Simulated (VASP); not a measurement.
Set up this calculation in VASP 6.6.1, as the native input.

```yaml
Task: single point
Functional: PBE
Potentials_or_basis: VASP PAW PBE potentials, release 64 (Cd, S)
Cutoff: 520 eV
k_mesh: 4 × 4 × 4
Occupations: gaussian, width 0.1 eV
Spin: no spin polarisation
Dipole_correction: no
Further_INCAR_settings: ALGO = Normal; EDIFF = 1e-07; NBANDS = 26
```

The structure of CdS4 lies in POSCAR:

```
CdS4
1.0
   -3.0706547400      3.0706547400      3.0706547400
    3.0706547400     -3.0706547400      3.0706547400
    3.0706547400      3.0706547400     -3.0706547400
Cd S
1 4
Direct
    0.0000000000      0.0000000000      0.0000000000
    0.0000000000      0.0000000000      0.5000000000
    0.0000000000      0.5000000000      0.0000000000
    0.5000000000      0.0000000000      0.0000000000
    0.5000000000      0.5000000000      0.5000000000
```

The cell was generated, and may not be a known phase.

One way to write it, as run:

INCAR

```
PREC     = Accurate       # precision mode
ENCUT    = 520            # plane-wave cutoff, eV
EDIFF    = 1E-7           # SCF threshold, eV
ISMEAR   = 0              # smearing method
SIGMA    = 0.1            # smearing width, eV
LREAL    = False          # projectors in reciprocal space
LASPH    = True           # aspherical terms in the spheres
NELM     = 80             # most SCF steps
ALGO     = Normal         # electronic algorithm
ISIF     = 2              # what is computed and relaxed
LWAVE    = False          # write WAVECAR
LCHARG   = False          # write CHGCAR
GGA      = PE             # functional
NBANDS   = 26             # bands
```

KPOINTS

```
Automatic mesh
0
Gamma
  4 4 4
```

Potentials or basis: VASP PAW PBE potentials, release 64 (Cd, S).

Command:

```console
$ cat potpaw_PBE.64/Cd/POTCAR potpaw_PBE.64/S/POTCAR > POTCAR
$ mpirun -np 1 vasp_std > vasp.out
```

It gave:

The pressure is -1.8 GPa and the band gap on the k mesh is zero (bands 18 and 19 overlap by 2.42 eV).

Caveat: the k points lie up to 0.36 Å⁻¹ apart, too coarse for converged energies and pressures of a metal.

Run time: 16 s on 1 thread of Intel(R) Xeon(R) 6975P-C (Granite Rapids), on a shared host, peak memory 0.23 GiB.
